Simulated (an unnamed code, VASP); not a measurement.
# Two plane-wave programs on CsGaCl2

File INCAR:

```
SYSTEM = CsGaCl2
ALGO = Normal ; EDIFF = 1E-7
EDIFFG = -0.04 ; ENCUT = 600
GGA = PE ; IBRION = 2
ISIF = 3 ; ISMEAR = 0
LASPH = .True. ; LCHARG = .False.
LREAL = .False. ; LWAVE = .False.
NELM = 100 ; NSW = 90
PREC = Accurate ; SIGMA = 0.1
```

Contents of KPOINTS:

```
k-points
0
Gamma
  6 6 4
  0 0 0
```

Contents of POSCAR:

```
CsGaCl2
1.0
    3.6394758900      0.0000000000      0.0000000000
   -1.8197379400      3.1518785800      0.0000000000
    0.0000000000      0.0000000000      5.8369718800
Cs Ga Cl
1 1 2
Direct
    0.0000000000      0.0000000000      0.5000000000
    0.0000000000      0.0000000000      0.0000000000
    0.3333333300      0.6666666700      0.9172986900
    0.6666666700      0.3333333300      0.0827013100
```

Input for the unnamed code:

```yaml
crystal:
  lattice:
    - [3.63947589, 0.0, 0.0]
    - [-1.81973794, 3.15187858, 0.0]
    - [0.0, 0.0, 5.83697188]
  atoms:
    - { symbol: Cs, position: [0.0, 0.0, 0.5] }
    - { symbol: Ga, position: [0.0, 0.0, 0.0] }
    - { symbol: Cl, position: [0.33333333, 0.66666667, 0.91729869] }
    - { symbol: Cl, position: [0.66666667, 0.33333333, 0.08270131] }
basis:
  ecutwfc: 420
kpoints:
  mp_grid: { grid: [6, 6, 4] }
hamiltonian:
  xc: pbe
scf:
  occupations: { method: gaussian, width: 0.1 }
  lower_state_search: "off"
output:
  forces: true
  stress: true
  eigenvalues: true
relax:
  adjacent_minimum: "off"
  f_tol: 0.04
  max_steps: 70
  cell: { stress_tol: 0.4 }
```

Alike in both runs: task relaxation of cell and atoms; functional PBE; k mesh 6 × 6 × 4; occupations gaussian, width 0.1 eV; no spin polarisation.

```csv
,VASP,unnamed code
version,VASP 6.6.1,unnamed code
potentials or method,"VASP PAW PBE potentials, release 64 (Cs_sv, Ga_d, Cl), cutoff 600 eV","scalar-relativistic, plane waves, PAW"
valence electrons in the cell,36,36
```

|  | VASP | unnamed code | unnamed code less VASP |
| --- | --- | --- | --- |
| gap on the k mesh at the Fermi level, each at its own relaxed structure (eV) | 3.04 | 2.97 | -0.072 |
| relaxed volume (Å³/atom) | 35.53 | 35.74 | +0.210 |
| relaxed cell length with the largest relative difference (Å) | 7.976 | 7.854 | -0.1221 |

Neither program's run includes spin-orbit coupling. Noted on VASP's run: the volume moved by over 15 %.

Time and hardware:

- unnamed code: 23 s of wall time on 1 thread of an Intel Xeon 6975P-C (Granite Rapids), started by `dft run input.yaml --threads 1 --pin off --max-ram 2048MiB --backend cpu --events-out ev --progress --plain --runs-dir out`.

Each run was timed once on a shared host, so it is rough. The unnamed code's time covers its whole relaxation, of 13 steps. The unnamed code was a development build.
